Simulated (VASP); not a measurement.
# Zr3BiAs2 (P6/mmm) in VASP: notebook

The runs below take Zr3BiAs2 through single point, with PBE.

Everything below comes from runs of VASP 6.6.1. Logs are shortened: lines on timing, memory, paths and dates and some standing lists are left out, and cuts for length are marked.

### 1 The cell of the first run

The structure is hexagonal, space group P6/mmm (No. 191). Conventional cell: a = 5.867 Å, b = 5.867 Å, c = 4.506 Å, α = 90.00°, β = 90.00°, γ = 120.00°. Within 3.7 Å of Zr (site symmetry mmm) lie 4 As at 2.82 Å and 4 Zr at 2.93 Å and 4 Bi at 3.70 Å. Bi (site symmetry 6/mmm) has 6 As at 3.39 Å and 12 Zr at 3.70 Å and 2 Bi at 4.51 Å within 4.6 Å. As (site symmetry -6m2) has 6 Zr at 2.82 Å and 3 Bi at 3.39 Å and 3 As at 3.39 Å within 3.7 Å.

The cell was generated, and may not be a known phase.

### 2 Single point, PBE

File INCAR:

```
SYSTEM = Zr3BiAs2
ALGO = Normal ; EDIFF = 1E-6
ENCUT = 500 ; GGA = PE
GGA_COMPAT = .FALSE. ; ISIF = 2
ISMEAR = 0 ; LASPH = .TRUE.
LCHARG = .FALSE. ; LREAL = .FALSE.
LWAVE = .FALSE. ; NBANDS = 40
NELM = 120 ; PREC = Accurate
SIGMA = 0.1
```

File KPOINTS:

```
k-points
0
G
  3 3 4
  0 0 0
```

File POSCAR:

```
Zr3BiAs2
1.0
    5.8668384200      0.0000000000      0.0000000000
   -2.9334192100      5.0808311200      0.0000000000
    0.0000000000      0.0000000000      4.5064397200
Zr Bi As
3 1 2
Direct
    0.5000000000      0.0000000000      0.5000000000
    0.5000000000      0.5000000000      0.5000000000
    0.0000000000      0.5000000000      0.5000000000
    0.0000000000      0.0000000000      0.0000000000
    0.6666666700      0.3333333300      0.0000000000
    0.3333333300      0.6666666700      0.0000000000
```

Potentials or basis: VASP PAW PBE potentials, release 64 (Zr_sv, Bi_d, As).

Started as:

```console
$ cat potpaw_PBE.64/Zr_sv/POTCAR potpaw_PBE.64/Bi_d/POTCAR potpaw_PBE.64/As/POTCAR > POTCAR
$ mpirun -np 1 vasp_std > vasp.out
```

OUTCAR:

```text
SYSTEM = Zr3BiAs2
   EDIFF = 1E-6
   ENCUT = 500
   GGA = PE
   ISIF = 2
   ISMEAR = 0
   LASPH = .TRUE.
   LREAL = .FALSE.
   NELM = 120
   PREC = Accurate

 ion  position               nearest neighbor table
   1  0.500  0.000  0.500-   5 2.82   6 2.82   5 2.82   6 2.82   2 2.93   3 2.93   2 2.93   3 2.93
                             4 3.70   4 3.70   4 3.70   4 3.70
   2  0.500  0.500  0.500-   5 2.82   6 2.82   5 2.82   6 2.82   3 2.93   3 2.93   1 2.93   1 2.93
                             4 3.70   4 3.70   4 3.70   4 3.70
   3  0.000  0.500  0.500-   5 2.82   6 2.82   5 2.82   6 2.82   2 2.93   2 2.93   1 2.93   1 2.93
                             4 3.70   4 3.70   4 3.70   4 3.70
   4  0.000  0.000  0.000-   5 3.39   6 3.39   5 3.39   6 3.39   5 3.39   6 3.39   1 3.70   1 3.70
                             1 3.70   1 3.70   3 3.70   3 3.70   3 3.70   2 3.70   2 3.70   3 3.70
   5  0.667  0.333  0.000-   3 2.82   3 2.82   1 2.82   1 2.82   2 2.82   2 2.82   4 3.39   4 3.39
                             4 3.39
   6  0.333  0.667  0.000-   3 2.82   3 2.82   1 2.82   1 2.82   2 2.82   2 2.82   4 3.39   4 3.39
                             4 3.39

  LATTYP: Found a hexagonal cell.
 ALAT       =     5.8668384200
 C/A-ratio  =     0.7681206465

  Lattice vectors:

 A1 = (   5.8668384200,   0.0000000000,   0.0000000000)
 A2 = (  -2.9334192100,   5.0808311200,   0.0000000000)
 A3 = (   0.0000000000,   0.0000000000,   4.5064397200)

Analysis of symmetry for initial positions (statically):
=====================================================================
 Subroutine PRICEL returns:
 Original cell was already a primitive cell.

 Routine SETGRP: Setting up the symmetry group for a
 hexagonal supercell.

 Subroutine GETGRP returns: Found 24 space group operations
 (whereof 24 operations were pure point group operations)
 out of a pool of 24 trial point group operations.

The static configuration has the point symmetry D_6h.

Analysis of symmetry for dynamics (positions and initial velocities):
=====================================================================
 Subroutine PRICEL returns:
 Original cell was already a primitive cell.

 Routine SETGRP: Setting up the symmetry group for a
 hexagonal supercell.

 Subroutine GETGRP returns: Found 24 space group operations
 (whereof 24 operations were pure point group operations)
 out of a pool of 24 trial point group operations.

The dynamic configuration has the point symmetry D_6h.

 Subroutine INISYM returns: Found 24 space group operations
 (whereof 24 operations are pure point group operations),
 and found     1 'primitive' translations
[... 91 lines left out ...]
   IBRION =     -1    ionic relax: 0-MD 1-quasi-New 2-CG
   NFREE  =      0    steps in history (QN), initial steepest desc. (CG)
   ISIF   =      2    stress and relaxation
   ISYM   =      2    0-nonsym 1-usesym 2-fastsym
   POTIM  = 0.5000    time-step for ionic-motion
   TEBEG  =    0.0;   TEEND  =   0.0 temperature during run
   PSTRESS=    0.0 pullay stress
   NELECT =      61.0000    total number of electrons
   NUPDOWN=      -1.0000    fix difference up-down
   EMIN   =  10.00;   EMAX   =-10.00  energy-range for DOS
   EFERMI =   0.00;   METHOD = LEGACY
   ISMEAR =     0;   SIGMA  =   0.10  broadening in eV -4-tet -1-fermi 0-gaus
   EFERMI_NEDOS =   21; number of points for ismear=-14 and -15
   IALGO  =     38    algorithm
   IMIX   =      4    mixing-type and parameters
     AMIX     =   0.40;   BMIX     =  1.00
     AMIX_MAG =   1.60;   BMIX_MAG =  1.00
  volume/ion in A,a.u.               =      22.39       151.08
  Fermi-wavevector in a.u.,A,eV,Ry     =   1.258328  2.377896 21.543330  1.583390
  Thomas-Fermi vector in A             =   2.391943
   LORBIT       =      0    0 simple, 1 ext, 2 COOP (PROOUT), +10 PAW based schemes
   GGA     = PE    functional components
   LHFCALC =     F    Hartree Fock is set to
   AEXX    =    0.0000 exact exchange contribution
   IVDW    =     0    specifies the selected vdW correction
   LEPSILON=     F    determine dielectric tensor
   LRPA    =     F    only Hartree local field effects (RPA)
 non-spin polarized calculation
 Gauss-broadening in eV      SIGMA  =   0.10
  energy-cutoff  :      500.00
  volume of cell :      134.33
 maximum number of plane-waves:      3449
 NGX is ok and might be reduce to    48
   NGX = 21   NGY = 21   NGZ = 17

 number of electron      61.0000001 magnetization

 Free energy of the ion-electron system (eV)
  ---------------------------------------------------
  ext. energy  EPLUGINS =         0.00000000
  ---------------------------------------------------
  free energy    TOTEN  =       -40.52461008 eV

  energy without entropy =      -40.48733227  energy(sigma->0) =      -40.50597117

 E-fermi :   8.4877     XC(G=0): -10.8780

 val. band max:        8.4594930486   @ k =   0.3333   0.0000   0.2500
 cond. band min:       8.5876057080   @ k =   0.3333   0.3333   0.2500
 fundamental gap:      0.1281126594
 Fermi energy:         8.4876631154

 k-point     1 :       0.0000    0.0000    0.0000
  band No.  band energies     occupation
      1     -40.4289      2.00000
      2     -40.2337      2.00000
      3     -40.2337      2.00000
      4     -19.2645      2.00000
      5     -18.7130      2.00000
      6     -18.7130      2.00000
[... 376 lines left out ...]
     39      10.5840      0.00000
     40      10.5840      0.00000

------------------------ aborting loop because EDIFF is reached ----------------------------------------

  FORCE on cell =-STRESS in cart. coord.  units (eV):
  Direction    XX          YY          ZZ          XY          YZ          ZX
  --------------------------------------------------------------------------------------
  -------------------------------------------------------------------------------------
  Total        7.0055922      7.0055922     -6.4511271      0.0000000      0.0000000      0.0000000
  in kB       83.5570278     83.5570281    -76.9438167      0.0000000      0.0000000      0.0000000
  external PRESSURE =      30.0567464 kB  Pullay stress =       0.0000000 kB

 VOLUME and BASIS-vectors are now :
 -----------------------------------------------------------------------------
  energy-cutoff  :      500.00
  volume of cell :      134.33
      direct lattice vectors                 reciprocal lattice vectors
     5.866838420  0.000000000  0.000000000     0.170449555  0.098409097  0.000000000
    -2.933419210  5.080831120  0.000000000     0.000000000  0.196818193  0.000000000
     0.000000000  0.000000000  4.506439720     0.000000000  0.000000000  0.221904666

 POSITION                                       TOTAL-FORCE (eV/Angst)
 -----------------------------------------------------------------------------------
      2.93342      0.00000      2.25322         0.000000      0.000000      0.000000
      1.46671      2.54042      2.25322         0.000000      0.000000      0.000000
     -1.46671      2.54042      2.25322        -0.000000      0.000000      0.000000
      0.00000      0.00000      0.00000        -0.000000      0.000000      0.000000
      2.93342      1.69361      0.00000        -0.000000      0.000000      0.000000
     -0.00000      3.38722      0.00000         0.000000     -0.000000      0.000000
 -----------------------------------------------------------------------------------
    total drift:                                0.000000     -0.000000     -0.000000

  FREE ENERGIE OF THE ION-ELECTRON SYSTEM (eV)
  ---------------------------------------------------
  free  energy   TOTEN  =       -40.5246100831 eV

  energy  without entropy=      -40.4873322662  energy(sigma->0) =      -40.50597117
```

Run time: 74 s. Hardware: 1 thread of Intel Xeon 8481C, shared host; peak memory 0.28 GiB.

What came out:

```
Free energy            : -40.5246 eV
Pressure               : 3.0 GPa
Band gap on the k mesh : zero (an odd number of electrons rules out a gap without spin polarisation)
```

Stress tensor (GPa, compression positive):
```
 8.36  0.00  0.00
 0.00  8.36  0.00
 0.00  0.00 -7.69
```

Caveat: the k points lie up to 0.41 Å⁻¹ apart, too coarse for converged energies and pressures of a metal; spin-orbit coupling is left out, which moves the levels of the heavy elements.

### 3 Single point, PBE, collinear spin

File INCAR:

```
SYSTEM = Zr3BiAs2
PREC = Accurate ; ENCUT = 500
EDIFF = 1E-6 ; ISMEAR = 0
SIGMA = 0.1 ; LREAL = .FALSE.
LASPH = .TRUE. ; NELM = 200
ALGO = Normal ; ISIF = 2
LWAVE = .FALSE. ; LCHARG = .FALSE.
ISPIN = 2 ; MAGMOM = 1 1 1 0 0 0
LORBIT = 11 ; LMAXMIX = 4
GGA = PE ; NBANDS = 44
GGA_COMPAT = .FALSE.
```

File KPOINTS:

```
regular mesh
0
G
  3 3 4
  0 0 0
```

POSCAR is that of step 2.

Potentials or basis: VASP PAW PBE potentials, release 64 (Zr_sv, Bi_d, As).

Started as:

```console
$ cat potpaw_PBE.64/Zr_sv/POTCAR potpaw_PBE.64/Bi_d/POTCAR potpaw_PBE.64/As/POTCAR > POTCAR
$ mpirun -np 1 vasp_std > vasp.out
```

It took 2.7 min on 1 thread of Intel Xeon 8481C, shared host; peak memory 0.38 GiB.

Results (log left out):

| Property | Result |
| --- | --- |
| Free energy | -40.5246 eV |
| Pressure | 3.0 GPa |
| Net moment | 0.01 μB per cell |
| Valence electrons inside the program's atomic spheres | Zr 9.94; Bi 12.68; As 2.82 |

Stress tensor (GPa, compression positive):
```
 8.36  0.00  0.00
 0.00  8.36  0.00
 0.00  0.00 -7.70
```

Levels at points of the mesh, in eV from the Fermi level:
Spin up:
| k point | band 28 | band 29 | band 30 | band 31 | band 32 | band 33 | band 34 | band 35 |
| --- | --- | --- | --- | --- | --- | --- | --- | --- |
| (0.00, 0.00, 0.00) | -1.13 | -1.13 | -0.98 | -0.46 | -0.46 | 0.49 | 2.66 | 2.66 |
| (0.00, 0.00, 0.50) | -1.48 | -1.48 | -0.99 | 1.33 | 1.33 | 1.52 | 1.58 | 1.58 |
Spin down:
```tsv
k point	band 29	band 30	band 31	band 32	band 33	band 34
(0.00, 0.00, 0.00)	-1.13	-0.98	-0.46	-0.46	0.49	2.66
(0.00, 0.00, 0.50)	-1.48	-0.99	1.33	1.33	1.52	1.58
```

Caveat: the k points lie up to 0.41 Å⁻¹ apart; spin-orbit coupling is left out, which moves the levels of the heavy elements.

The gap in the log of VASP goes by the Fermi energy; the results here count the filled bands.